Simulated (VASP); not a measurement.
# CaSe (P6_3/mmc) in VASP: further runs, part 2 of 2

VASP 6.6.1.

## Step 4: Single point, r2SCAN (epitaxial xy strain -2.5%)

Input file POSCAR:

```
CaSe
1.0
    4.8804567548      0.0000000000      0.0000000000
   -2.4402283774      4.2265995317      0.0000000000
    0.0000000000      0.0000000000      5.9217821073
Ca Se
2 2
Direct
    0.3333333333      0.6666666667     -0.0625000000
    0.6666666667      0.3333333333      0.4375000000
    0.3333333333      0.6666666667      0.4375000000
    0.6666666667      0.3333333333      0.9375000000
```

Input file INCAR.step1:

```
ALGO     = Normal         # electronic algorithm
EDIFF    = 1E-4           # SCF threshold, eV
ENCUT    = 520            # plane-wave cutoff, eV
GGA      = PE             # functional
ISMEAR   = 0              # smearing method
LASPH    = True           # aspherical terms in the spheres
LCHARG   = False          # write CHGCAR
LREAL    = False          # projectors in reciprocal space
LWAVE    = True           # write WAVECAR
NBANDS   = 24             # bands
NELM     = 80             # most SCF steps
PREC     = Accurate       # precision mode
SIGMA    = 0.01           # smearing width, eV
```

Input file INCAR.step2:

```
ALGO     = Normal         # electronic algorithm
EDIFF    = 1E-6           # SCF threshold, eV
ENCUT    = 520            # plane-wave cutoff, eV
ISIF     = 2              # what is computed and relaxed
ISMEAR   = 0              # smearing method
ISTART   = 1            
LASPH    = True           # aspherical terms in the spheres
LCHARG   = True           # write CHGCAR
LELF     = True           # ELF
LMIXTAU  = True         
LREAL    = False          # projectors in reciprocal space
LVHAR    = True         
LWAVE    = False          # write WAVECAR
METAGGA  = R2SCAN         # meta-GGA
NBANDS   = 24             # bands
NELM     = 80             # most SCF steps
PREC     = Accurate       # precision mode
SIGMA    = 0.01           # smearing width, eV
```

Input file KPOINTS:

```
k-points
0
Gamma
  6 6 4
```

Potentials or basis: VASP PAW PBE potentials, release 64 (Ca_sv, Se).

Launch:

```bash
cat potpaw_PBE.64/Ca_sv/POTCAR potpaw_PBE.64/Se/POTCAR > POTCAR
cp INCAR.step1 INCAR
mpirun -np 1 vasp_std > vasp.out
cp INCAR.step2 INCAR
mpirun -np 1 vasp_std > vasp.out
```

OUTCAR:

```text
EDIFF = 1E-6
   ENCUT = 520
   ISIF = 2
   ISMEAR = 0
   ISTART = 1
   LASPH = True
   LREAL = False
   METAGGA = R2SCAN
   NELM = 80
   PREC = Accurate

 ion  position               nearest neighbor table
   1  0.333  0.667  0.938-   4 2.82   4 2.82   4 2.82   3 2.96   3 2.96
   2  0.667  0.333  0.438-   3 2.82   3 2.82   3 2.82   4 2.96   4 2.96
   3  0.333  0.667  0.438-   2 2.82   2 2.82   2 2.82   1 2.96   1 2.96
   4  0.667  0.333  0.938-   1 2.82   1 2.82   1 2.82   2 2.96   2 2.96

  LATTYP: Found a hexagonal cell.
 ALAT       =     4.8804567548
 C/A-ratio  =     1.2133663722

  Lattice vectors:

 A1 = (   4.8804567548,   0.0000000000,   0.0000000000)
 A2 = (  -2.4402283774,   4.2265995317,   0.0000000000)
 A3 = (   0.0000000000,   0.0000000000,   5.9217821073)

Analysis of symmetry for initial positions (statically):
=====================================================================
 Subroutine PRICEL returns:
 Original cell was already a primitive cell.

 Routine SETGRP: Setting up the symmetry group for a
 hexagonal supercell.

 Subroutine GETGRP returns: Found 24 space group operations
 (whereof  6 operations were pure point group operations)
 out of a pool of 24 trial point group operations.

The static configuration has the point symmetry C_3v.
 The point group associated with its full space group is D_6h.

Analysis of symmetry for dynamics (positions and initial velocities):
=====================================================================
 Subroutine PRICEL returns:
 Original cell was already a primitive cell.

 Routine SETGRP: Setting up the symmetry group for a
 hexagonal supercell.

 Subroutine GETGRP returns: Found 24 space group operations
 (whereof  6 operations were pure point group operations)
 out of a pool of 24 trial point group operations.

The dynamic configuration has the point symmetry C_3v.
 The point group associated with its full space group is D_6h.

 Subroutine INISYM returns: Found 24 space group operations
 (whereof  6 operations are pure point group operations),
 and found     1 'primitive' translations

----------------------------------------------------------------------------------------

                                     Primitive cell

  volume of cell :     122.1530

  direct lattice vectors                    reciprocal lattice vectors
     4.880456755  0.000000000  0.000000000     0.204898855  0.118298409  0.000000000
    -2.440228377  4.226599532  0.000000000     0.000000000  0.236596818  0.000000000
     0.000000000  0.000000000  5.921782107     0.000000000  0.000000000  0.168868084

  length of vectors
     4.880456755  4.880456755  5.921782107     0.236596818  0.236596818  0.168868084

  position of ions in fractional coordinates (direct lattice)
     0.333333333  0.666666667  0.937500000
     0.666666667  0.333333333  0.437500000
     0.333333333  0.666666667  0.437500000
     0.666666667  0.333333333  0.937500000

  ion indices of the primitive-cell ions
   primitive index   ion index
                 1           1
                 2           2
                 3           3
                 4           4

----------------------------------------------------------------------------------------

 KPOINTS: k-points

Automatic generation of k-mesh.
 Grid dimensions read from file:
 generate k-points for:    6    6    4

 Generating k-lattice:

  Cartesian coordinates                     Fractional coordinates (reciprocal lattice)
     0.034149809  0.019716401  0.000000000     0.166666667  0.000000000  0.000000000
     0.000000000  0.039432803  0.000000000     0.000000000  0.166666667  0.000000000
     0.000000000  0.000000000  0.042217021     0.000000000  0.000000000  0.250000000

  Length of vectors
     0.039432803  0.039432803  0.042217021

  Shift w.r.t. Gamma in fractional coordinates (k-lattice)
     0.000000000  0.000000000  0.000000000

 Subroutine IBZKPT returns following result:
 ===========================================

 Found     21 irreducible k-points:

 Following reciprocal coordinates:
            Coordinates               Weight
  0.000000  0.000000  0.000000      1.000000
  0.166667  0.000000  0.000000      6.000000
  0.333333 -0.000000  0.000000      6.000000
  0.500000 -0.000000  0.000000      3.000000
  0.166667  0.166667  0.000000      6.000000
  0.333333  0.166667  0.000000     12.000000
[... 13 lines left out ...]
  0.333333  0.166667  0.500000     12.000000
  0.333333  0.333333  0.500000      2.000000
   k-points           NKPTS =     21   k-points in BZ     NKDIM =     21   number of bands    NBANDS=     24
   number of dos      NEDOS =    301   number of ions     NIONS =      4
   total plane-waves  NPLWV =  62208
   dimension x,y,z NGX =    36 NGY =   36 NGZ =   48
   dimension x,y,z NGXF=    72 NGYF=   72 NGZF=   96
   ions per type =               2   2
   NGX,Y,Z   is equivalent  to a cutoff of  12.26, 12.26, 13.48 a.u.
   NGXF,Y,Z  is equivalent  to a cutoff of  24.53, 24.53, 26.95 a.u.
 SYSTEM =  unknown system
   PREC   = accura    normal or accurate (medium, high low for compatibility)
   ISTART =      1    job   : 0-new  1-cont  2-samecut
   ICHARG =      0    charge: 1-file 2-atom 10-const
   ISPIN  =      1    spin polarized calculation?
   LNONCOLLINEAR =      F non collinear calculations
   LSORBIT =      F    spin-orbit coupling
   LASPH  =      T    aspherical Exc in radial PAW
   ENCUT  =  520.0 eV  38.22 Ry    6.18 a.u.   9.07  9.07 11.01*2*pi/ulx,y,z
   NELM   =     80;   NELMIN=  2; NELMDL=  0     # of ELM steps
   EDIFF  = 0.1E-05   stopping-criterion for ELM
   LREAL  =      F    real-space projection
   EDIFFG = 0.1E-04   stopping-criterion for IOM
   NSW    =      0    number of steps for IOM
   IBRION =     -1    ionic relax: 0-MD 1-quasi-New 2-CG
   NFREE  =      0    steps in history (QN), initial steepest desc. (CG)
   ISIF   =      2    stress and relaxation
   ISYM   =      2    0-nonsym 1-usesym 2-fastsym
   POTIM  = 0.5000    time-step for ionic-motion
   TEBEG  =    0.0;   TEEND  =   0.0 temperature during run
   PSTRESS=    0.0 pullay stress
   NELECT =      32.0000    total number of electrons
   NUPDOWN=      -1.0000    fix difference up-down
   EMIN   =  10.00;   EMAX   =-10.00  energy-range for DOS
   EFERMI =   0.00;   METHOD = LEGACY
   ISMEAR =     0;   SIGMA  =   0.01  broadening in eV -4-tet -1-fermi 0-gaus
   EFERMI_NEDOS =   21; number of points for ismear=-14 and -15
   IALGO  =     38    algorithm
   IMIX   =      4    mixing-type and parameters
     AMIX     =   0.40;   BMIX     =  1.00
     AMIX_MAG =   1.60;   BMIX_MAG =  1.00
  volume/ion in A,a.u.               =      30.54       206.08
  Fermi-wavevector in a.u.,A,eV,Ry     =   1.047507  1.979501 14.929270  1.097270
  Thomas-Fermi vector in A             =   2.182390
   LORBIT       =      0    0 simple, 1 ext, 2 COOP (PROOUT), +10 PAW based schemes
   METAGGA = R2SCAN    functional components
   LHFCALC =     F    Hartree Fock is set to
   AEXX    =    0.0000 exact exchange contribution
   IVDW    =     0    specifies the selected vdW correction
   LEPSILON=     F    determine dielectric tensor
   LRPA    =     F    only Hartree local field effects (RPA)
 non-spin polarized calculation
 Gauss-broadening in eV      SIGMA  =   0.01
  energy-cutoff  :      520.00
  volume of cell :      122.15
 maximum number of plane-waves:      3321
   NGX = 19   NGY = 19   NGZ = 23

 number of electron      32.0000000 magnetization

 Free energy of the ion-electron system (eV)
  ---------------------------------------------------
  ext. energy  EPLUGINS =         0.00000000
  ---------------------------------------------------
  free energy    TOTEN  =       -51.30419868 eV

  energy without entropy =      -51.30419868  energy(sigma->0) =      -51.30419868

 E-fermi :   1.2179     XC(G=0):  -8.6348

 val. band max:        1.1621676614   @ k =   0.0000   0.0000   0.0000
 cond. band min:       3.9570117436   @ k =   0.3333   0.3333   0.0000
 fundamental gap:      2.7948440822
 Fermi energy:         1.2178737529

 k-point     1 :       0.0000    0.0000    0.0000
  band No.  band energies     occupation
      1     -40.1632      2.00000
      2     -40.1536      2.00000
      3     -20.3482      2.00000
      4     -20.3409      2.00000
      5     -20.3409      2.00000
      6     -20.3101      2.00000
[... 556 lines left out ...]
     23       7.4626      0.00000
     24       7.4626      0.00000

------------------------ aborting loop because EDIFF is reached ----------------------------------------

  FORCE on cell =-STRESS in cart. coord.  units (eV):
  Direction    XX          YY          ZZ          XY          YZ          ZX
  --------------------------------------------------------------------------------------
  -------------------------------------------------------------------------------------
  Total        2.2836234      2.2836234      0.1501238      0.0000000     -0.0000000      0.0000000
  in kB       29.9523623     29.9523623      1.9690475      0.0000000     -0.0000000      0.0000000
  external PRESSURE =      20.6245907 kB  Pullay stress =       0.0000000 kB

 VOLUME and BASIS-vectors are now :
 -----------------------------------------------------------------------------
  energy-cutoff  :      520.00
  volume of cell :      122.15
      direct lattice vectors                 reciprocal lattice vectors
     4.880456755  0.000000000  0.000000000     0.204898855  0.118298409  0.000000000
    -2.440228377  4.226599532  0.000000000     0.000000000  0.236596818  0.000000000
     0.000000000  0.000000000  5.921782107     0.000000000  0.000000000  0.168868084

 POSITION                                       TOTAL-FORCE (eV/Angst)
 -----------------------------------------------------------------------------------
     -0.00000      2.81773      5.55167         0.000000      0.000000      0.000000
      2.44023      1.40887      2.59078        -0.000000     -0.000000      0.000000
     -0.00000      2.81773      2.59078         0.000000      0.000000     -0.000000
      2.44023      1.40887      5.55167        -0.000000     -0.000000     -0.000000
 -----------------------------------------------------------------------------------
    total drift:                               -0.000000      0.000000      0.000000

  FREE ENERGIE OF THE ION-ELECTRON SYSTEM (eV)
  ---------------------------------------------------
  free  energy   TOTEN  =       -51.3041986807 eV

  energy  without entropy=      -51.3041986807  energy(sigma->0) =      -51.30419868
```

Wall time 2.7 min (1 thread of AMD EPYC 9R45 (Zen 5), shared host); peak memory 0.24 GiB.

Results:

- Free energy: -51.3042 eV
- Pressure: 2.1 GPa
- Band gap on the k mesh: 2.79 eV (least direct gap 3.17 eV)

Stress tensor (GPa, compression positive):
```
3.00 0.00 0.00
0.00 3.00 0.00
0.00 0.00 0.20
```

Caveat: the cell differs from its parent crystal (epitaxial xy strain -2.5%); the structure was generated, so it needn't be the stable form of CaSe; the PAW data sets were made with another functional, which shifts forces and pressure a little.

## Step 5: Overview

| level | cell | smearing | gap on the mesh (eV) | pressure (GPa) |
| --- | --- | --- | --- | --- |
| PBE | a = 5.006, b = 5.006, c = 6.023 Å, angles 90.0, 90.0, 120.0°, 4 atoms | fermi-dirac 0.02 eV | 2.48 | -0.4 |
| PBE | a = 5.131, b = 5.131, c = 5.833 Å, angles 90.0, 90.0, 120.0°, 4 atoms | fermi-dirac 0.02 eV | 2.47 | -0.7 |
| r2SCAN | a = 4.880, b = 4.880, c = 5.922 Å, angles 90.0, 90.0, 120.0°, 4 atoms | gaussian 0.01 eV | 2.79 | 2.1 |

Alike in all rows: task single point; potentials or basis VASP PAW PBE potentials, release 64 (Ca_sv, Se); no spin polarisation; k mesh 6 × 6 × 4; cutoff (eV) 520.

Caveats: the structure was generated, so it needn't be the stable form of CaSe; the PAW data sets were made with another functional, which shifts forces and pressure a little (at least some runs).

Total energies depend on the potentials used, so only differences within one code and one set of settings carry meaning.
